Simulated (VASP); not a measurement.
# MgO (rocksalt type) (Fm-3m) in VASP: further runs, part 2 of 2

VASP 6.6.1.

## Step 4: Single point, PBE (6.93 Å³/atom)

This run uses another cell than the first one, of 6.93 Å³/atom.

INCAR reads:

```
PREC = Accurate
ENCUT = 600
EDIFF = 1E-6
ISMEAR = -1
SIGMA = 0.05
LREAL = False
LASPH = True
NELM = 120
ALGO = Normal
ISIF = 2
LWAVE = False
LCHARG = False
GGA = PE
NBANDS = 11
GGA_COMPAT = False
```

KPOINTS reads:

```
regular mesh
0
Gamma
  15 15 15
```

POSCAR reads:

```
MgO
1.0
    0.0000000000      1.9063366138      1.9063366138
    1.9063366138      0.0000000000      1.9063366138
    1.9063366138      1.9063366138      0.0000000000
Mg O
1 1
Direct
    0.0000000000      0.0000000000      0.0000000000
    0.5000000000      0.5000000000      0.5000000000
```

Potentials or basis: VASP PAW PBE potentials, release 64 (Mg, O).

Launch:

```
cat potpaw_PBE.64/Mg/POTCAR potpaw_PBE.64/O/POTCAR > POTCAR
mpirun -np 1 vasp_std > vasp.out
```

OUTCAR:

```text
PREC = Accurate
   ENCUT = 600
   EDIFF = 1E-6
   ISMEAR = -1
   LREAL = False
   LASPH = True
   NELM = 120
   ISIF = 2
   GGA = PE

 ion  position               nearest neighbor table
   1  0.000  0.000  0.000-   2 1.91   2 1.91   2 1.91   2 1.91   2 1.91   2 1.91
   2  0.500  0.500  0.500-   1 1.91   1 1.91   1 1.91   1 1.91   1 1.91   1 1.91

  LATTYP: Found a face centered cubic cell.
 ALAT       =     3.8126732276

  Lattice vectors:

 A1 = (   0.0000000000,   1.9063366138,   1.9063366138)
 A2 = (   1.9063366138,   0.0000000000,   1.9063366138)
 A3 = (   1.9063366138,   1.9063366138,   0.0000000000)

Analysis of symmetry for initial positions (statically):
=====================================================================
 Subroutine PRICEL returns:
 Original cell was already a primitive cell.

 Routine SETGRP: Setting up the symmetry group for a
 face centered cubic supercell.

 Subroutine GETGRP returns: Found 48 space group operations
 (whereof 48 operations were pure point group operations)
 out of a pool of 48 trial point group operations.

[... 172 lines left out ...]
      2       5.8361      2.00000
      3       5.8361      2.00000
      4       5.8361      2.00000
      5      14.0678      0.00000
      6      23.2777      0.00000
      7      23.2777      0.00000
      8      23.2777      0.00000
      9      28.0679      0.00000
     10      30.2361      0.00000
     11      30.2361      0.00000
[... 309 lines left out ...]
 k-point    24 :       0.2000    0.1333    0.0000
  band No.  band energies     occupation
      1     -12.6130      2.00000
      2       3.7746      2.00000
      3       5.2699      2.00000
      4       5.2749      2.00000
      5      16.0312      0.00000
      6      19.5626      0.00000
      7      24.9219      0.00000
      8      25.0021      0.00000
      9      27.3998      0.00000
     10      31.1203      0.00000
     11      34.2612      0.00000

 [... further k-points ...]

------------------------ aborting loop because EDIFF is reached ----------------------------------------

  FORCE on cell =-STRESS in cart. coord.  units (eV):
  Direction    XX          YY          ZZ          XY          YZ          ZX
  --------------------------------------------------------------------------------------
  -------------------------------------------------------------------------------------
  Total        8.3219636      8.3219636      8.3219636     -0.0000000      0.0000000     -0.0000000
  in kB      962.2936770    962.2936770    962.2936770     -0.0000000      0.0000000     -0.0000000
  external PRESSURE =     962.2936770 kB  Pullay stress =       0.0000000 kB

 VOLUME and BASIS-vectors are now :
 -----------------------------------------------------------------------------
  energy-cutoff  :      600.00
  volume of cell :       13.86
      direct lattice vectors                 reciprocal lattice vectors
     0.000000000  1.906336614  1.906336614    -0.262283165  0.262283165  0.262283165
     1.906336614  0.000000000  1.906336614     0.262283165 -0.262283165  0.262283165
     1.906336614  1.906336614  0.000000000     0.262283165  0.262283165 -0.262283165

 POSITION                                       TOTAL-FORCE (eV/Angst)
 -----------------------------------------------------------------------------------
      0.00000      0.00000      0.00000         0.000000      0.000000     -0.000000
      1.90634      1.90634      1.90634        -0.000000     -0.000000      0.000000
 -----------------------------------------------------------------------------------
    total drift:                               -0.000000     -0.000000      0.000000

  FREE ENERGIE OF THE ION-ELECTRON SYSTEM (eV)
  ---------------------------------------------------
  free  energy   TOTEN  =       -10.7024853836 eV

  energy  without entropy=      -10.7024853836  energy(sigma->0) =      -10.70248538
```

It took 15 s on 1 thread of Intel Xeon (Emerald Rapids), shared host; peak memory 0.16 GiB.

Results:

| Quantity | Value |
| --- | --- |
| Free energy | -10.7025 eV |
| Pressure | 96.2 GPa |
| Band gap on the k mesh | 8.23 eV |

Levels at points of the mesh, in eV from the valence-band top:
| k point | band 1 | band 2 | band 3 | band 4 | band 5 | band 6 | band 7 | band 8 |
| --- | --- | --- | --- | --- | --- | --- | --- | --- |
| (0.00, 0.00, 0.00) | -19.09 | 0.00 | 0.00 | 0.00 | 8.23 | 17.44 | 17.44 | 17.44 |

Caveat: the cell stands under pressure; an odd mesh through Γ misses points on the zone boundary, where band edges can lie.

## Step 5: Single point, PBE (9.04 Å³/atom)

This run uses another cell than the first one, of 9.04 Å³/atom.

INCAR reads:

```
SYSTEM = MgO
  PREC = Accurate
  ENCUT = 600
  EDIFF = 1E-6
  ISMEAR = -1
  SIGMA = 0.05
  LREAL = .False.
  LASPH = .True.
  NELM = 120
  ALGO = Normal
  ISIF = 2
  LWAVE = .False.
  LCHARG = .True.
  GGA = PE
  LELF = .True.
  LVHAR = .True.
  NBANDS = 11
  GGA_COMPAT = .False.
```

KPOINTS reads:

```
Automatic mesh
0
Gamma
  15 15 15
  0 0 0
```

POSCAR reads:

```
MgO
1.0
    0.0000000000      2.0835217649      2.0835217649
    2.0835217649      0.0000000000      2.0835217649
    2.0835217649      2.0835217649      0.0000000000
Mg O
1 1
Direct
    0.0000000000      0.0000000000      0.0000000000
    0.5000000000      0.5000000000      0.5000000000
```

Potentials or basis: VASP PAW PBE potentials, release 64 (Mg, O).

Launch:

```
cat potpaw_PBE.64/Mg/POTCAR potpaw_PBE.64/O/POTCAR > POTCAR
mpirun -np 1 vasp_std > vasp.out
```

OUTCAR:

```text
SYSTEM = MgO
   PREC = Accurate
   ENCUT = 600
   EDIFF = 1E-6
   ISMEAR = -1
   LREAL = .False.
   LASPH = .True.
   NELM = 120
   ISIF = 2
   GGA = PE

 ion  position               nearest neighbor table
   1  0.000  0.000  0.000-   2 2.08   2 2.08   2 2.08   2 2.08   2 2.08   2 2.08
   2  0.500  0.500  0.500-   1 2.08   1 2.08   1 2.08   1 2.08   1 2.08   1 2.08

  LATTYP: Found a face centered cubic cell.
 ALAT       =     4.1670435298

  Lattice vectors:

 A1 = (   0.0000000000,   2.0835217649,   2.0835217649)
 A2 = (   2.0835217649,   0.0000000000,   2.0835217649)
 A3 = (   2.0835217649,   2.0835217649,   0.0000000000)

Analysis of symmetry for initial positions (statically):
=====================================================================
 Subroutine PRICEL returns:
 Original cell was already a primitive cell.

 Routine SETGRP: Setting up the symmetry group for a
 face centered cubic supercell.

 Subroutine GETGRP returns: Found 48 space group operations
 (whereof 48 operations were pure point group operations)
 out of a pool of 48 trial point group operations.

The static configuration has the point symmetry O_h .

[... 171 lines left out ...]
      4       3.4310      2.00000
      5       8.4793      0.00000
      6      19.4159      0.00000
      7      19.4159      0.00000
      8      19.4159      0.00000
      9      23.4174      0.00000
     10      25.2308      0.00000
     11      25.2308      0.00000
[... 309 lines left out ...]
 k-point    24 :       0.2000    0.1333    0.0000
  band No.  band energies     occupation
      1     -13.5806      2.00000
      2       1.6769      2.00000
      3       3.0242      2.00000
      4       3.0294      2.00000
      5      10.4742      0.00000
      6      16.2378      0.00000
      7      20.2822      0.00000
      8      20.3760      0.00000
      9      21.6853      0.00000
     10      25.8338      0.00000
     11      28.1570      0.00000

 [... further k-points ...]

------------------------ aborting loop because EDIFF is reached ----------------------------------------

  FORCE on cell =-STRESS in cart. coord.  units (eV):
  Direction    XX          YY          ZZ          XY          YZ          ZX
  --------------------------------------------------------------------------------------
  -------------------------------------------------------------------------------------
  Total        1.0702139      1.0702139      1.0702139     -0.0000000     -0.0000000      0.0000000
  in kB       94.7888044     94.7888044     94.7888044     -0.0000000     -0.0000000      0.0000000
  external PRESSURE =      94.7888044 kB  Pullay stress =       0.0000000 kB

 VOLUME and BASIS-vectors are now :
 -----------------------------------------------------------------------------
  energy-cutoff  :      600.00
  volume of cell :       18.09
      direct lattice vectors                 reciprocal lattice vectors
     0.000000000  2.083521765  2.083521765    -0.239978295  0.239978295  0.239978295
     2.083521765  0.000000000  2.083521765     0.239978295 -0.239978295  0.239978295
     2.083521765  2.083521765  0.000000000     0.239978295  0.239978295 -0.239978295

 POSITION                                       TOTAL-FORCE (eV/Angst)
 -----------------------------------------------------------------------------------
      0.00000      0.00000      0.00000        -0.000000     -0.000000     -0.000000
      2.08352      2.08352      2.08352         0.000000      0.000000      0.000000
 -----------------------------------------------------------------------------------
    total drift:                               -0.000000     -0.000000      0.000000

  FREE ENERGIE OF THE ION-ELECTRON SYSTEM (eV)
  ---------------------------------------------------
  free  energy   TOTEN  =       -11.8832910396 eV

  energy  without entropy=      -11.8832910395  energy(sigma->0) =      -11.88329104
```

OSZICAR:

```text
N       E                     dE             d eps       ncg     rms          rms(c)
DAV:   1     0.178591464314E+02    0.17859E+02   -0.50900E+03  2952   0.737E+02
DAV:   2    -0.127700953943E+02   -0.30629E+02   -0.29738E+02  3016   0.148E+02
DAV:   3    -0.134476976060E+02   -0.67760E+00   -0.67703E+00  3189   0.195E+01
DAV:   4    -0.134493187026E+02   -0.16211E-02   -0.16211E-02  2904   0.108E+00
DAV:   5    -0.134493238714E+02   -0.51688E-05   -0.51688E-05  3084   0.601E-02    0.725E+00
DAV:   6    -0.118992855582E+02    0.15500E+01   -0.85407E+00  2745   0.163E+01    0.218E+00
DAV:   7    -0.118886826889E+02    0.10603E-01   -0.50125E-02  2910   0.207E+00    0.134E+00
DAV:   8    -0.118836077267E+02    0.50750E-02   -0.25657E-02  2802   0.183E+00    0.222E-01
DAV:   9    -0.118832883793E+02    0.31935E-03   -0.48883E-04  3066   0.156E-01    0.126E-01
DAV:  10    -0.118832895414E+02   -0.11621E-05   -0.45503E-04  2916   0.161E-01    0.926E-03
DAV:  11    -0.118832911550E+02   -0.16137E-05   -0.23023E-06  3063   0.134E-02    0.516E-03
DAV:  12    -0.118832910396E+02    0.11548E-06   -0.56030E-07  1584   0.598E-03
   1 F= -.11883291E+02 E0= -.11883291E+02  d E =-.331645E-10
```

stdout:

```text
POSCAR found type information on POSCAR MgO
 POSCAR found :  2 types and       2 ions
 scaLAPACK will be used
 LDA part: xc-table for (Slater+PW92), standard interpolation
 POSCAR, INCAR and KPOINTS ok, starting setup
 FFT: planning ... GRIDC
 FFT: planning ... GRID_SOFT
 FFT: planning ... GRID
 WAVECAR not read
 entering main loop
```

Wall time 15 s (1 thread of Intel Xeon 8481C, shared host); peak memory 0.16 GiB.

Results:

- Free energy: -11.8833 eV
- Pressure: 9.5 GPa
- Band gap on the k mesh: 5.05 eV

Levels at points of the mesh, in eV from the valence-band top:
```
           k point  band 1  band 2  band 3  band 4  band 5  band 6  band 7  band 8  band 9
(0.00, 0.00, 0.00)  -17.43    0.00    0.00    0.00    5.05   15.98   15.98   15.98   19.99
```

Caveat: the cell stands under pressure; an odd mesh through Γ misses points on the zone boundary, where band edges can lie.

## Step 6: Single point, PBE

This run uses another cell than the first one, of 9.62 Å³/atom.

INCAR reads:

```
PREC = Accurate
ENCUT = 600
EDIFF = 1E-6
ISMEAR = -1
SIGMA = 0.05
LREAL = False
LASPH = True
NELM = 120
ALGO = Normal
ISIF = 2
LWAVE = False
LCHARG = False
GGA = PE
NBANDS = 11
GGA_COMPAT = False
```

KPOINTS reads:

```
Automatic mesh
0
Gamma
  15 15 15
```

POSCAR reads:

```
MgO
1.0
    0.0000000000      2.1269409054      2.1269409054
    2.1269409054      0.0000000000      2.1269409054
    2.1269409054      2.1269409054      0.0000000000
Mg O
1 1
Direct
    0.0000000000      0.0000000000      0.0000000000
    0.5000000000      0.5000000000      0.5000000000
```

Potentials or basis: VASP PAW PBE potentials, release 64 (Mg, O).

Launch:

```
cat potpaw_PBE.64/Mg/POTCAR potpaw_PBE.64/O/POTCAR > POTCAR
mpirun -np 1 vasp_std > vasp.out
```

Wall time 13 s (1 thread of Intel Xeon 8481C, shared host); peak memory 0.16 GiB.

It converged, with:

```yaml
Free_energy: -11.9149 eV
Pressure: -1.0 GPa
Band_gap_on_the_k_mesh: 4.44 eV
```

Levels at points of the mesh, in eV from the valence-band top:
```csv
k point,band 1,band 2,band 3,band 4,band 5,band 6,band 7,band 8
"(0.00, 0.00, 0.00)",-17.11,0.00,0.00,0.00,4.44,15.63,15.63,15.63
```

Caveat: an odd mesh through Γ misses points on the zone boundary, where band edges can lie.

## Step 7: Overview

```csv
cell,gap on the mesh (eV),pressure (GPa)
"a = 2.792 Å, angles 60.0°, 2 atoms",6.85,51.9
"a = 2.696 Å, angles 60.0°, 2 atoms",8.23,96.2
"a = 2.947 Å, angles 60.0°, 2 atoms",5.05,9.5
"a = 3.008 Å, angles 60.0°, 2 atoms",4.44,-1.0
```

Alike in all rows: task single point; level PBE; potentials or basis VASP PAW PBE potentials, release 64 (Mg, O); no spin polarisation; k mesh 15 × 15 × 15; cutoff (eV) 600; smearing fermi-dirac 0.05 eV.

Caveats: an odd mesh through Γ misses points on the zone boundary, where band edges can lie; the cell stands under pressure (at least some runs).

Absolute energies hang on the potentials; compare differences alone.
